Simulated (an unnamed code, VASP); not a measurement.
One calculation of SrTiO3, two programs

```
Sr Ti O
1.0
     3.93641    0.00000    0.00000
     0.00000    3.93641    0.00000
     0.00000    0.00000    3.93641
Sr Ti O
1 1 3
Direct
  0.00137 0.00000 0.00000
  0.50645 0.50000 0.50000
  0.99024 0.50000 0.50000
  0.49148 0.00000 0.50000
  0.49148 0.50000 0.00000
```

Change from the starting cell: mode 1 frozen in at -0.038 Å and mode 7 at +0.000 Å (largest displacements).

Alike in both runs: task single point; functional PBE; k mesh 8 × 8 × 8; occupations gaussian, width 0.05 eV; no spin polarisation.

|  | VASP | unnamed code |
| --- | --- | --- |
| version | VASP 6.6.1 | unnamed code |
| potentials or method | VASP PAW PBE potentials, release 64 (Sr_sv, Ti_sv, O) | scalar-relativistic, plane waves, PAW |
| plane-wave cutoff (eV) | 520 | 520 |
| valence electrons in the cell | 40 | 40 |

VASP gave:

```
gap on the k mesh at the Fermi level (eV)                     : 1.82
least direct gap on the mesh (eV)                             : 2.24
pressure (GPa)                                                : 0.9
traceless stress, the component that is largest in VASP (GPa) : 0.45
rms of the force components (eV/Å)                            : 0.016
```

Estimate the unnamed code's values.

gap on the k mesh at the Fermi level (eV): 1.86; least direct gap on the mesh (eV): 2.26; pressure (GPa): 0.3; traceless stress, the component that is largest in VASP (GPa): 0.44; rms of the force components (eV/Å): 0.018.

Atom by atom the forces differ by 0.010 eV/Å (rms over components).

Run times:

- unnamed code: 20 s of wall time on 2 threads of an Arm Neoverse N1, started by `dft run input.yaml --threads 2 --pin off --max-ram 4096MiB --backend cpu --events-out ev --progress --plain --runs-dir out`.

Each run was timed once on a shared host, so it is rough. A time includes anything else that the run computed. The unnamed code was a development build.
